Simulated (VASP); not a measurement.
# FeSi16 (a cell with a defect) in VASP: single point with r2SCAN

Aim: the single point of FeSi16 (a cell with a defect) with r2SCAN.

Everything below comes from runs of VASP 6.6.1. Logs are shortened: lines on timing, memory, paths and dates and some standing lists are left out, and cuts for length are marked.

## (1) The cell of the first run

The cell holds a defect, 17 atoms: a = 7.699 Å, b = 7.699 Å, c = 7.699 Å, α = 60.00°, β = 60.00°, γ = 60.00°.

## (2) Single point, r2SCAN, collinear spin, ferromagnetic start

Input file POSCAR:

```
FeSi16
1.0
    0.0000000000      5.4437023800     -5.4437023800
    5.4437023800      5.4437023800      0.0000000000
    5.4437023800      0.0000000000     -5.4437023800
Si Fe
16 1
Direct
    0.1327045363      0.1203667935      0.1328292676
    0.1196841698      0.6414140150      0.1203678956
    0.6137129231      0.1213279959      0.1335077580
    0.6232725015      0.6230924770      0.1310523519
    0.1324629727      0.1223722301      0.6161229556
    0.1307627512      0.6230413170      0.6245110887
    0.6354613567      0.1007989529      0.6341596691
    0.6223643880      0.6255734172      0.6232593671
    0.2512168015      0.7505034653      0.2528392267
    0.2416417005      0.2698563216      0.2451328906
    0.7461578015      0.7512363304      0.2515901687
    0.7409324975      0.2534153970      0.2632992952
    0.2502948187      0.7524780405      0.7471201062
    0.2634796871      0.2531479320      0.7434401658
    0.7571404005      0.7289825422      0.7579558381
    0.7407918763      0.2559018482      0.7442792087
   -0.0645811390      0.1939910425     -0.0631161434
```

Input file INCAR.step1:

```
SYSTEM = FeSi16
PREC = Accurate ; ENCUT = 520
ISMEAR = 0 ; SIGMA = 0.02
LREAL = Auto ; LASPH = .True.
NELM = 150 ; ISPIN = 2
MAGMOM = 0 0 0 0 0 0 0 0 0 0 0 0 0 0 0 0 2.72 ; LMAXMIX = 4
NBANDS = 54 ; NELECT = 71.0
GGA = PE ; ALGO = Normal
EDIFF = 1E-4 ; LWAVE = .True.
LCHARG = .False.
```

Input file INCAR.step2:

```
SYSTEM = FeSi16
PREC = Accurate ; ENCUT = 520
EDIFF = 1E-6 ; ISMEAR = 0
SIGMA = 0.02 ; LREAL = Auto
LASPH = .True. ; NELM = 150
ALGO = Normal ; ISIF = 2
LWAVE = .False. ; LCHARG = .False.
ISPIN = 2 ; MAGMOM = 0 0 0 0 0 0 0 0 0 0 0 0 0 0 0 0 2.72
LORBIT = 11 ; LMAXMIX = 4
METAGGA = R2SCAN ; LMIXTAU = .True.
NBANDS = 54 ; NELECT = 71.0
ISTART = 1
```

Input file KPOINTS:

```
regular mesh
0
Gamma
  2 2 2
  0 0 0
```

Potentials or basis: VASP PAW PBE potentials, release 64 (Si, Fe).

Run with:

```bash
$ cat potpaw_PBE.64/Si/POTCAR potpaw_PBE.64/Fe/POTCAR > POTCAR
$ cp INCAR.step1 INCAR
$ mpirun -np 1 vasp_std > vasp.out
$ cp INCAR.step2 INCAR
$ mpirun -np 1 vasp_std > vasp.out
```

OUTCAR:

```text
SYSTEM = FeSi16
   PREC = Accurate
   ENCUT = 520
   EDIFF = 1E-6
   ISMEAR = 0
   LREAL = Auto
   LASPH = .True.
   NELM = 150
   ISIF = 2
   ISPIN = 2
   LORBIT = 11
   METAGGA = R2SCAN
   NELECT = 71.0
   ISTART = 1

 ion  position               nearest neighbor table
   1  0.133  0.120  0.133-   9 2.33  10 2.34  17 2.34  14 2.45  12 2.46
   2  0.120  0.641  0.120-  10 2.34   9 2.35  13 2.35  11 2.35
   3  0.614  0.121  0.134-  11 2.33  10 2.34  17 2.35  12 2.45  16 2.45
   4  0.623  0.623  0.131-  12 2.32  11 2.34   9 2.34  15 2.35
   5  0.132  0.122  0.616-  13 2.33  10 2.34  17 2.34  14 2.45  16 2.46
   6  0.131  0.623  0.625-  14 2.33  13 2.34   9 2.34  15 2.35
   7  0.635  0.101  0.634-  15 2.34  16 2.34  12 2.34  14 2.35
   8  0.622  0.626  0.623-  16 2.32  11 2.34  13 2.34  15 2.35
   9  0.251  0.751  0.253-   1 2.33   6 2.34   4 2.34   2 2.35
  10  0.242  0.270  0.245-   2 2.34   1 2.34   5 2.34   3 2.34
  11  0.746  0.751  0.252-   3 2.33   4 2.34   8 2.34   2 2.35
  12  0.741  0.253  0.263-   4 2.32  17 2.34   7 2.34   3 2.45   1 2.46
  13  0.250  0.752  0.747-   5 2.33   6 2.34   8 2.34   2 2.35
  14  0.263  0.253  0.743-   6 2.33   7 2.35  17 2.35   5 2.45   1 2.45
  15  0.757  0.729  0.758-   7 2.34   8 2.35   4 2.35   6 2.35
  16  0.741  0.256  0.744-   8 2.32   7 2.34  17 2.34   3 2.45   5 2.46
  17  0.935  0.194  0.937-  12 2.34  16 2.34   1 2.34   5 2.34  14 2.35   3 2.35

  LATTYP: Found a face centered cubic cell.
 ALAT       =    10.8874047600

  Lattice vectors:

 A1 = (   0.0000000000,   5.4437023800,  -5.4437023800)
 A2 = (   5.4437023800,   5.4437023800,   0.0000000000)
 A3 = (   5.4437023800,   0.0000000000,  -5.4437023800)

Analysis of symmetry for initial positions (statically):
=====================================================================
 Subroutine PRICEL returns:
 Original cell was already a primitive cell.

 Routine SETGRP: Setting up the symmetry group for a
 face centered cubic supercell.

 Subroutine GETGRP returns: Found  1 space group operations
 (whereof  1 operations were pure point group operations)
 out of a pool of 48 trial point group operations.

The static configuration has the point symmetry C_1 .

Analysis of symmetry for dynamics (positions and initial velocities):
=====================================================================
 Subroutine PRICEL returns:
 Original cell was already a primitive cell.

 Routine SETGRP: Setting up the symmetry group for a
 face centered cubic supercell.

 Subroutine GETGRP returns: Found  1 space group operations
 (whereof  1 operations were pure point group operations)
 out of a pool of 48 trial point group operations.

The dynamic configuration has the point symmetry C_1 .

Analysis of structural, dynamic, and magnetic symmetry:
=====================================================================
[... 171 lines left out ...]

 E-fermi :   6.3115     XC(G=0): -10.0505

 val. band max:        6.2985693029   @ k =   0.0000   0.0000   0.0000
 cond. band min:       6.3243563136   @ k =   0.0000   0.0000   0.0000
 fundamental gap:      0.0257870108
 Fermi energy:         6.3114628200

 spin component 1

 k-point     1 :       0.0000    0.0000    0.0000
  band No.  band energies     occupation
      1      -6.6443      1.00000
      2      -4.2052      1.00000
      3      -4.1684      1.00000
      4      -4.1581      1.00000
      5      -4.1322      1.00000
      6      -2.4378      1.00000
[... 389 lines left out ...]
     46      10.1990      0.00000
     47      10.4720      0.00000
 Fermi energy:         6.3114628200

 spin component 2

 k-point     1 :       0.0000    0.0000    0.0000
  band No.  band energies     occupation
      1      -6.5879      1.00000
      2      -4.1368      1.00000
      3      -4.1170      1.00000
      4      -4.1070      1.00000
      5      -4.1031      1.00000
      6      -2.3853      1.00000
[... 389 lines left out ...]
     46      10.2902      0.00000
     47      10.5607      0.00000
 [bands above 47 left out]

------------------------ aborting loop because EDIFF is reached ----------------------------------------

  FORCE on cell =-STRESS in cart. coord.  units (eV):
  Direction    XX          YY          ZZ          XY          YZ          ZX
  --------------------------------------------------------------------------------------
  -------------------------------------------------------------------------------------
  Total       -4.2724909     -4.5667295     -4.2071698      1.5210321      1.5033381      1.1446373
  in kB      -21.2167378    -22.6778957    -20.8923604      7.5532848      7.4654181      5.6841477
  external PRESSURE =     -21.5956646 kB  Pullay stress =       0.0000000 kB

 VOLUME and BASIS-vectors are now :
 -----------------------------------------------------------------------------
  energy-cutoff  :      520.00
  volume of cell :      322.64
      direct lattice vectors                 reciprocal lattice vectors
     0.000000000  5.443702380 -5.443702380    -0.091849254  0.091849254 -0.091849254
     5.443702380  5.443702380  0.000000000     0.091849254  0.091849254  0.091849254
     5.443702380  0.000000000 -5.443702380     0.091849254 -0.091849254 -0.091849254

 POSITION                                       TOTAL-FORCE (eV/Angst)
 -----------------------------------------------------------------------------------
      1.37832      1.37765     -1.44549         0.036322      0.024313     -0.012340
      4.14691      4.14319     -1.30677         0.006720     -0.012780      0.006105
      1.38725      4.00134     -4.06765         0.029582     -0.020822      0.022325
      4.10534      6.78484     -4.10632         0.016359      0.013841      0.022986
      4.02015      1.38725     -4.07508        -0.017587      0.020465      0.034393
      6.79130      4.10349     -4.11149         0.011857     -0.008552      0.013887
[... 9 lines left out ...]
      5.44469      5.42570     -8.08428        -0.032637     -0.023200      0.001086
      6.15615      6.14817    -10.19226        -0.047858     -0.032339     -0.036850
 -----------------------------------------------------------------------------------
    total drift:                                0.001586      0.001769      0.003775

  FREE ENERGIE OF THE ION-ELECTRON SYSTEM (eV)
  ---------------------------------------------------
  free  energy   TOTEN  =      -157.8825062271 eV

  energy  without entropy=     -157.8815753948  energy(sigma->0) =     -157.88204081

 total charge

# of ion       s       p       d       tot
------------------------------------------
    1        0.734   0.957   0.000   1.691
    2        0.732   0.971   0.000   1.702
    3        0.732   0.959   0.000   1.690
    4        0.735   0.971   0.000   1.706
    5        0.733   0.958   0.000   1.691
    6        0.735   0.971   0.000   1.706
[... 9 lines left out ...]
   16        0.733   0.959   0.000   1.692
   17        0.425   0.506   6.452   7.383
--------------------------------------------------
tot         12.168  15.933   6.452  34.553

 magnetization (x)

# of ion       s       p       d       tot
------------------------------------------
    1        0.002   0.027   0.000   0.029
    2        0.002   0.000   0.000   0.002
    3        0.001   0.031   0.000   0.032
    4        0.000   0.004   0.000   0.004
    5        0.002   0.028   0.000   0.030
    6        0.000   0.005   0.000   0.005
[... 9 lines left out ...]
   16        0.001   0.027   0.000   0.028
   17        0.050   0.021   2.277   2.347
--------------------------------------------------
tot          0.065   0.205   2.277   2.547
```

OUTCAR.step1:

```text
SYSTEM = FeSi16
   PREC = Accurate
   ENCUT = 520
   ISMEAR = 0
   LREAL = Auto
   LASPH = .True.
[... 1075 lines left out ...]
      6.79130      4.10349     -4.11149         0.008249     -0.054790      0.018953
[... 9 lines left out ...]
      5.44469      5.42570     -8.08428         0.034668      0.036278     -0.137144
      6.15615      6.14817    -10.19226        -0.038525     -0.041673     -0.032148
 -----------------------------------------------------------------------------------
    total drift:                                0.001649      0.001900      0.003840

  FREE ENERGIE OF THE ION-ELECTRON SYSTEM (eV)
  ---------------------------------------------------
  free  energy   TOTEN  =       -98.2334380383 eV

  energy  without entropy=      -98.2334006543  energy(sigma->0) =      -98.23341935
```

It took 32 min on 1 thread of Intel Xeon 8259CL, shared host; peak memory 0.82 GiB.

What came out:

```yaml
Free_energy: -157.8825 eV
Largest_force: 0.069 eV/Å
Net_moment: 3.00 μB per cell
Site_moments: Si +0.03, +0.00, +0.01, -0.00, -0.01 (each value once); Fe +2.35 μB
Valence_electrons_inside_the_program's_atomic_spheres: Si 1.69, 1.70, 1.71 (each value once); Fe 7.38
```

Forces in eV/Å, atoms in the order of the input:
```
Si   0.036  0.024 -0.012
Si   0.007 -0.013  0.006
Si   0.030 -0.021  0.022
Si   0.016  0.014  0.023
Si  -0.018  0.020  0.034
Si   0.012 -0.009  0.014
Si   0.023 -0.003  0.036
Si   0.017  0.005  0.002
Si  -0.006 -0.002 -0.010
Si  -0.008  0.020 -0.011
Si  -0.010  0.000 -0.023
Si   0.010 -0.010 -0.022
Si  -0.018 -0.007 -0.016
Si  -0.030  0.012 -0.023
Si   0.020  0.025  0.015
Si  -0.033 -0.023  0.001
Fe  -0.048 -0.032 -0.037
```

Caveat: the k points lie up to 0.50 Å⁻¹ apart; the cell carries a net charge on a neutralising background, which shifts energy and pressure; the cell is charged against a uniform background, so pressure and absolute levels hang on convention; the PAW data sets were made with another functional, which shifts forces and pressure a little.
